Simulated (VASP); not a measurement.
# Bi3B (Pm-3m) in VASP: a series of runs

Runs on Bi3B. Level: PBE. Tasks: single point, relaxation of cell and atoms.

Program: VASP 6.6.1. These are calculated values, not measurements. Logs are shortened: lines on timing, memory, paths and dates and some standing lists are left out, and cuts for length are marked.

### 1 The cell of the first run

It takes space group Pm-3m (No. 221, cubic). The conventional cell has a = 4.811 Å, b = 4.811 Å, c = 4.811 Å, α = 90.00°, β = 90.00°, γ = 90.00°. Within 4.5 Å of B (site symmetry m-3m) lie 12 Bi at 3.40 Å. Within 4.5 Å of Bi (site symmetry 4/mmm) lie 4 B at 3.40 Å and 8 Bi at 3.40 Å.

### 2 Single point, PBE

The input, INCAR:

```
PREC = Accurate
ENCUT = 520
EDIFF = 1E-6
ISMEAR = 0
SIGMA = 0.1
LREAL = F
LASPH = T
NELM = 80
ALGO = Normal
ISIF = 2
LWAVE = F
LCHARG = F
GGA = PE
NBANDS = 32
```

The input, KPOINTS:

```
Automatic mesh
0
Gamma
  4 4 4
```

The input, POSCAR:

```
Bi3B
1.0
    4.8108066242      0.0000000000      0.0000000000
    0.0000000000      4.8108066242      0.0000000000
    0.0000000000      0.0000000000      4.8108066242
B Bi
1 3
Direct
    0.0000000000      0.0000000000      0.0000000000
    0.0000000000      0.5000000000      0.5000000000
    0.5000000000      0.0000000000      0.5000000000
    0.5000000000      0.5000000000      0.0000000000
```

Potentials or basis: VASP PAW PBE potentials, release 64 (B, Bi_d).

Started as:

```sh
> cat potpaw_PBE.64/B/POTCAR potpaw_PBE.64/Bi_d/POTCAR > POTCAR
> mpirun -np 1 vasp_std > vasp.out
```

OUTCAR:

```text
PREC = Accurate
   ENCUT = 520
   EDIFF = 1E-6
   ISMEAR = 0
   LREAL = F
   LASPH = T
   NELM = 80
   ISIF = 2
   GGA = PE

 ion  position               nearest neighbor table
   1  0.000  0.000  0.000-
   2  0.000  0.500  0.500-   3 3.40   4 3.40   4 3.40   3 3.40   3 3.40   4 3.40   4 3.40   3 3.40

   3  0.500  0.000  0.500-   2 3.40   4 3.40   4 3.40   2 3.40   4 3.40   4 3.40   2 3.40   2 3.40

   4  0.500  0.500  0.000-   2 3.40   3 3.40   2 3.40   3 3.40   3 3.40   3 3.40   2 3.40   2 3.40

  LATTYP: Found a simple cubic cell.
 ALAT       =     4.8108066242

  Lattice vectors:

 A1 = (   4.8108066242,   0.0000000000,   0.0000000000)
 A2 = (   0.0000000000,   4.8108066242,   0.0000000000)
 A3 = (   0.0000000000,   0.0000000000,   4.8108066242)

Analysis of symmetry for initial positions (statically):
=====================================================================
 Subroutine PRICEL returns:
 Original cell was already a primitive cell.

 Routine SETGRP: Setting up the symmetry group for a
 simple cubic supercell.

 Subroutine GETGRP returns: Found 48 space group operations
 (whereof 48 operations were pure point group operations)
 out of a pool of 48 trial point group operations.

The static configuration has the point symmetry O_h .

Analysis of symmetry for dynamics (positions and initial velocities):
=====================================================================
 Subroutine PRICEL returns:
 Original cell was already a primitive cell.

 Routine SETGRP: Setting up the symmetry group for a
 simple cubic supercell.

 Subroutine GETGRP returns: Found 48 space group operations
 (whereof 48 operations were pure point group operations)
 out of a pool of 48 trial point group operations.

The dynamic configuration has the point symmetry O_h .

 Subroutine INISYM returns: Found 48 space group operations
 (whereof 48 operations are pure point group operations),
 and found     1 'primitive' translations

----------------------------------------------------------------------------------------

                                     Primitive cell

  volume of cell :     111.3406

  direct lattice vectors                    reciprocal lattice vectors
     4.810806624  0.000000000  0.000000000     0.207865349  0.000000000  0.000000000
     0.000000000  4.810806624  0.000000000     0.000000000  0.207865349  0.000000000
     0.000000000  0.000000000  4.810806624     0.000000000  0.000000000  0.207865349

  length of vectors
     4.810806624  4.810806624  4.810806624     0.207865349  0.207865349  0.207865349

  position of ions in fractional coordinates (direct lattice)
     0.000000000  0.000000000  0.000000000
     0.000000000  0.500000000  0.500000000
     0.500000000  0.000000000  0.500000000
     0.500000000  0.500000000  0.000000000

  ion indices of the primitive-cell ions
   primitive index   ion index
                 1           1
                 2           2
                 3           3
                 4           4

----------------------------------------------------------------------------------------

 KPOINTS: Automatic mesh

Automatic generation of k-mesh.
 Grid dimensions read from file:
 generate k-points for:    4    4    4

 Generating k-lattice:

  Cartesian coordinates                     Fractional coordinates (reciprocal lattice)
     0.051966337  0.000000000  0.000000000     0.250000000  0.000000000  0.000000000
     0.000000000  0.051966337  0.000000000     0.000000000  0.250000000  0.000000000
     0.000000000  0.000000000  0.051966337     0.000000000  0.000000000  0.250000000

  Length of vectors
     0.051966337  0.051966337  0.051966337

  Shift w.r.t. Gamma in fractional coordinates (k-lattice)
     0.000000000  0.000000000  0.000000000

 Subroutine IBZKPT returns following result:
 ===========================================

 Found     10 irreducible k-points:

 Following reciprocal coordinates:
            Coordinates               Weight
  0.000000  0.000000  0.000000      1.000000
  0.250000  0.000000  0.000000      6.000000
  0.500000  0.000000  0.000000      3.000000
  0.250000  0.250000  0.000000     12.000000
  0.500000  0.250000  0.000000     12.000000
  0.500000  0.500000  0.000000      3.000000
  0.250000  0.250000  0.250000      8.000000
  0.500000  0.250000  0.250000     12.000000
  0.500000  0.500000  0.250000      6.000000
  0.500000  0.500000  0.500000      1.000000
   k-points           NKPTS =     10   k-points in BZ     NKDIM =     10   number of bands    NBANDS=     32
   number of dos      NEDOS =    301   number of ions     NIONS =      4
   total plane-waves  NPLWV =  46656
   dimension x,y,z NGX =    36 NGY =   36 NGZ =   36
   dimension x,y,z NGXF=    72 NGYF=   72 NGZF=   72
   ions per type =               1   3
   NGX,Y,Z   is equivalent  to a cutoff of  12.44, 12.44, 12.44 a.u.
   NGXF,Y,Z  is equivalent  to a cutoff of  24.88, 24.88, 24.88 a.u.
 SYSTEM =  unknown system
   PREC   = accura    normal or accurate (medium, high low for compatibility)
   ISTART =      0    job   : 0-new  1-cont  2-samecut
   ICHARG =      2    charge: 1-file 2-atom 10-const
   ISPIN  =      1    spin polarized calculation?
   LNONCOLLINEAR =      F non collinear calculations
   LSORBIT =      F    spin-orbit coupling
   LASPH  =      T    aspherical Exc in radial PAW
   ENCUT  =  520.0 eV  38.22 Ry    6.18 a.u.   8.94  8.94  8.94*2*pi/ulx,y,z
   NELM   =     80;   NELMIN=  2; NELMDL= -5     # of ELM steps
   EDIFF  = 0.1E-05   stopping-criterion for ELM
   LREAL  =      F    real-space projection
   EDIFFG = 0.1E-04   stopping-criterion for IOM
   NSW    =      0    number of steps for IOM
   IBRION =     -1    ionic relax: 0-MD 1-quasi-New 2-CG
   NFREE  =      0    steps in history (QN), initial steepest desc. (CG)
   ISIF   =      2    stress and relaxation
   ISYM   =      2    0-nonsym 1-usesym 2-fastsym
   POTIM  = 0.5000    time-step for ionic-motion
   TEBEG  =    0.0;   TEEND  =   0.0 temperature during run
   PSTRESS=    0.0 pullay stress
   NELECT =      48.0000    total number of electrons
   NUPDOWN=      -1.0000    fix difference up-down
   EMIN   =  10.00;   EMAX   =-10.00  energy-range for DOS
   EFERMI =   0.00;   METHOD = LEGACY
   ISMEAR =     0;   SIGMA  =   0.10  broadening in eV -4-tet -1-fermi 0-gaus
   EFERMI_NEDOS =   21; number of points for ismear=-14 and -15
   IALGO  =     38    algorithm
   IMIX   =      4    mixing-type and parameters
     AMIX     =   0.40;   BMIX     =  1.00
     AMIX_MAG =   1.60;   BMIX_MAG =  1.00
  volume/ion in A,a.u.               =      27.84       187.84
  Fermi-wavevector in a.u.,A,eV,Ry     =   1.236718  2.337058 20.809721  1.529471
  Thomas-Fermi vector in A             =   2.371315
   LORBIT       =      0    0 simple, 1 ext, 2 COOP (PROOUT), +10 PAW based schemes
   GGA     = PE    functional components
   LHFCALC =     F    Hartree Fock is set to
   AEXX    =    0.0000 exact exchange contribution
   IVDW    =     0    specifies the selected vdW correction
   LEPSILON=     F    determine dielectric tensor
   LRPA    =     F    only Hartree local field effects (RPA)
 non-spin polarized calculation
 Gauss-broadening in eV      SIGMA  =   0.10
  energy-cutoff  :      520.00
  volume of cell :      111.34
 maximum number of plane-waves:      3016
 NGX is ok and might be reduce to    36

 number of electron      48.0000038 magnetization

 Free energy of the ion-electron system (eV)
  ---------------------------------------------------
  ext. energy  EPLUGINS =         0.00000000
  ---------------------------------------------------
  free energy    TOTEN  =       -13.89937195 eV

  energy without entropy =      -13.88349302  energy(sigma->0) =      -13.89143248

 E-fermi :   6.8072     XC(G=0): -10.0195

 val. band max:        6.6292282653   @ k =   0.2500   0.2500   0.2500
 cond. band min:       6.8764318477   @ k =   0.5000   0.2500   0.2500
 fundamental gap:      0.2472035824
 Fermi energy:         6.8072474504

 k-point     1 :       0.0000    0.0000    0.0000
  band No.  band energies     occupation
      1     -16.3521      2.00000
      2     -16.3521      2.00000
      3     -16.3521      2.00000
      4     -16.3227      2.00000
      5     -16.2398      2.00000
      6     -16.2398      2.00000
[... 24 lines left out ...]
     31      11.9267      0.00000
     32      11.9280      0.00000

 k-point     2 :       0.2500    0.0000    0.0000
  band No.  band energies     occupation
      1     -16.3482      2.00000
      2     -16.3116      2.00000
      3     -16.3116      2.00000
      4     -16.2988      2.00000
      5     -16.2375      2.00000
      6     -16.2185      2.00000
[... 24 lines left out ...]
     31      10.9415      0.00000
     32      12.3014      0.00000

 k-point     3 :       0.5000    0.0000    0.0000
  band No.  band energies     occupation
      1     -16.3440      2.00000
      2     -16.2625      2.00000
      3     -16.2342      2.00000
      4     -16.2201      2.00000
      5     -16.2201      2.00000
      6     -16.2042      2.00000
[... 24 lines left out ...]
     31       9.5706      0.00000
     32      14.1364      0.00000

 k-point     4 :       0.2500    0.2500    0.0000
  band No.  band energies     occupation
      1     -16.3170      2.00000
      2     -16.3047      2.00000
      3     -16.2993      2.00000
      4     -16.2689      2.00000
      5     -16.2299      2.00000
      6     -16.2003      2.00000
[... 164 lines left out ...]
     31      10.2627      0.00000
     32      14.5696      0.00000

 k-point     9 :       0.5000    0.5000    0.2500
  band No.  band energies     occupation
      1     -16.2776      2.00000
      2     -16.2776      2.00000
      3     -16.2677      2.00000
      4     -16.2517      2.00000
      5     -16.2517      2.00000
      6     -16.2410      2.00000
[... 24 lines left out ...]
     31      11.3108      0.00000
     32      15.1240      0.00000

 k-point    10 :       0.5000    0.5000    0.5000
  band No.  band energies     occupation
      1     -16.2845      2.00000
      2     -16.2845      2.00000
      3     -16.2845      2.00000
      4     -16.2689      2.00000
      5     -16.2689      2.00000
      6     -16.2689      2.00000
[... 24 lines left out ...]
     31      11.4469      0.00000
     32      14.9534      0.00000

------------------------ aborting loop because EDIFF is reached ----------------------------------------

  FORCE on cell =-STRESS in cart. coord.  units (eV):
  Direction    XX          YY          ZZ          XY          YZ          ZX
  --------------------------------------------------------------------------------------
  -------------------------------------------------------------------------------------
  Total       -0.2695593     -0.2695593     -0.2695593      0.0000000      0.0000000     -0.0000000
  in kB       -3.8789236     -3.8789236     -3.8789236      0.0000000      0.0000000     -0.0000000
  external PRESSURE =      -3.8789236 kB  Pullay stress =       0.0000000 kB

 VOLUME and BASIS-vectors are now :
 -----------------------------------------------------------------------------
  energy-cutoff  :      520.00
  volume of cell :      111.34
      direct lattice vectors                 reciprocal lattice vectors
     4.810806624  0.000000000  0.000000000     0.207865349  0.000000000  0.000000000
     0.000000000  4.810806624  0.000000000     0.000000000  0.207865349  0.000000000
     0.000000000  0.000000000  4.810806624     0.000000000  0.000000000  0.207865349

 POSITION                                       TOTAL-FORCE (eV/Angst)
 -----------------------------------------------------------------------------------
      0.00000      0.00000      0.00000         0.000000      0.000000      0.000000
      0.00000      2.40540      2.40540         0.000000      0.000000      0.000000
      2.40540      0.00000      2.40540         0.000000      0.000000      0.000000
      2.40540      2.40540      0.00000         0.000000      0.000000      0.000000
 -----------------------------------------------------------------------------------
    total drift:                                0.000000      0.000000      0.000000

  FREE ENERGIE OF THE ION-ELECTRON SYSTEM (eV)
  ---------------------------------------------------
  free  energy   TOTEN  =       -13.8993719460 eV

  energy  without entropy=      -13.8834930209  energy(sigma->0) =      -13.89143248
```

Wall time 18 s (1 thread of AMD EPYC 9R45 (Zen 5), shared host); peak memory 0.18 GiB.

What came out:

- Free energy: -13.8994 eV
- Pressure: -0.4 GPa
- Band gap on the k mesh: zero (bands 24 and 25 overlap by 3.51 eV)

Caveat: spin-orbit coupling is left out, which moves the levels of the heavy elements.

### 3 Relaxation of cell and atoms, PBE

This run uses another cell than the first one, of 24.13 Å³/atom.

The input, INCAR:

```
SYSTEM = Bi3B
ALGO = Fast
EDIFF = 1E-6
EDIFFG = -0.04
ENCUT = 600
GGA = PE
IBRION = 2
ISIF = 3
ISMEAR = 0
LASPH = .True.
LCHARG = .False.
LREAL = .False.
LWAVE = .False.
NELM = 60
NSW = 90
PREC = Accurate
SIGMA = 0.1
```

The input, KPOINTS:

```
k-points
0
Gamma
  4 4 4
  0 0 0
```

The input, POSCAR:

```
Bi3B
1.0
    4.5871815249      0.0000000000      0.0000000000
    0.0000000000      4.5871815249      0.0000000000
    0.0000000000      0.0000000000      4.5871815249
B Bi
1 3
Direct
    0.0000000000      0.0000000000      0.0000000000
    0.0000000000      0.5000000000      0.5000000000
    0.5000000000      0.0000000000      0.5000000000
    0.5000000000      0.5000000000      0.0000000000
```

Potentials or basis: VASP PAW PBE potentials, release 64 (B, Bi_d).

Started as:

```sh
> cat potpaw_PBE.64/B/POTCAR potpaw_PBE.64/Bi_d/POTCAR > POTCAR
> mpirun -np 1 vasp_std > vasp.out
```

Wall time 77 s (1 thread of AMD EPYC 9R45 (Zen 5), shared host); peak memory 0.22 GiB.

The run converged. Its results:

```
Free energy                           : -13.8960 eV
Relaxed volume                        : 27.64 Å³/atom
Relaxed cell                          : a = 4.799 Å, b = 4.799 Å, c = 4.799 Å, α = 90.00°, β = 90.00°, γ = 90.00°
Space group after relaxing (to 0.1 Å) : Pm-3m (No. 221)
Energy gained by relaxing             : 86.5 meV/atom
Ionic steps                           : 3
Pressure after relaxing               : 0.0 GPa
Band gap on the k mesh                : zero (bands 24 and 25 overlap by 3.53 eV)
```

The path:
```csv
step,energy change (eV),largest force (eV/Å),pressure (GPa),volume (Å³)
1,0.0000,0.0000,8.59,96.52
2,-0.3087,0.0000,-2.15,115.76
3,-0.3460,0.0000,-0.01,110.56
```

Final structure:
```
B Bi
1.0
     4.79948    0.00000    0.00000
     0.00000    4.79948    0.00000
     0.00000    0.00000    4.79948
B Bi
1 3
Direct
  0.00000 0.00000 0.00000
  0.00000 0.50000 0.50000
  0.50000 0.00000 0.50000
  0.50000 0.50000 0.00000
```

Levels at points of the mesh, in eV from the Fermi level:
```csv
k point,band 21,band 22,band 23,band 24,band 25,band 26
"(0.00, 0.00, 0.00)",-4.09,-4.09,0.89,0.89,0.89,1.11
"(0.50, 0.00, 0.00)",-2.72,-1.76,-1.76,-0.71,-0.56,0.88
"(0.50, 0.50, 0.00)",-1.80,-1.65,-1.65,-1.01,-0.62,-0.62
"(0.50, 0.50, 0.50)",-4.60,-4.60,-4.60,2.91,2.91,2.91
```

Caveat: spin-orbit coupling is left out, which moves the levels of the heavy elements.

The gap in the log of VASP goes by the Fermi energy; the results here count the filled bands.